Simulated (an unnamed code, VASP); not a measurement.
Hf2S: VASP beside the unnamed code

```
Hf S
1.0
    -3.38143    0.00000    0.00000
    -1.69071   -2.92840    0.00000
     0.00000    0.00000   11.59095
Hf S
4 2
Cartesian
  -3.3814 -1.9523 10.5637
  -1.6907 -0.9761 4.6932
  -3.3814 -1.9523 7.0477
  -1.6907 -0.9761 1.1773
  -5.0721 -2.9284 8.8057
  0.0000 0.0000 2.9352
```

Alike in both runs: task single point; functional r2SCAN; k mesh 16 × 16 × 4; occupations gaussian, width 0.15 eV; no spin polarisation.

|  | VASP | unnamed code |
| --- | --- | --- |
| version | VASP 6.6.1 | unnamed code |
| potentials or method | VASP PAW PBE potentials, release 64 (Hf_pv, S) | scalar-relativistic, plane waves, PAW |
| plane-wave cutoff (eV) | 520 | 500 |
| valence electrons in the cell | 52 | 116 |

|  | VASP | unnamed code | unnamed code less VASP |
| --- | --- | --- | --- |
| gap on the k mesh at the Fermi level (eV) | none | none | - |
| pressure (GPa) | 1.5 | 2.3 | +0.86 |
| traceless stress, the component that is largest in VASP (GPa) | 2.49 | 2.58 | +0.091 |
| rms of the force components (eV/Å) | 0.374 | 0.375 | +0.0007 |

VASP's potentials were made for PBE, not for r2SCAN. Atom by atom the forces differ by 0.003 eV/Å (rms over components). A gap of «none» marks a metal or a gap that the smearing closes. VASP's potentials hold 52 valence electrons a cell and the unnamed code's 116, so a difference there can come from the potentials and not from the codes.

Spin-orbit coupling is off throughout.

Cost of the runs:

|  | VASP | unnamed code |
| --- | --- | --- |
| wall time | not given | 47 s |
| run on | 1 core | 2 threads |
| processor | Intel Xeon 8259CL | virtual AMD Turin (Zen 5) |
| launch command | `mpirun -np 1 vasp_std > vasp.out` | `dft run input.yaml --threads 2 --pin off --max-ram 5120MiB --backend cpu --events-out ev --progress --plain --runs-dir out` |

Each time is that of a single run on a host shared with other jobs, which can slow it. A time includes anything else that the run computed. The unnamed code was a development build.
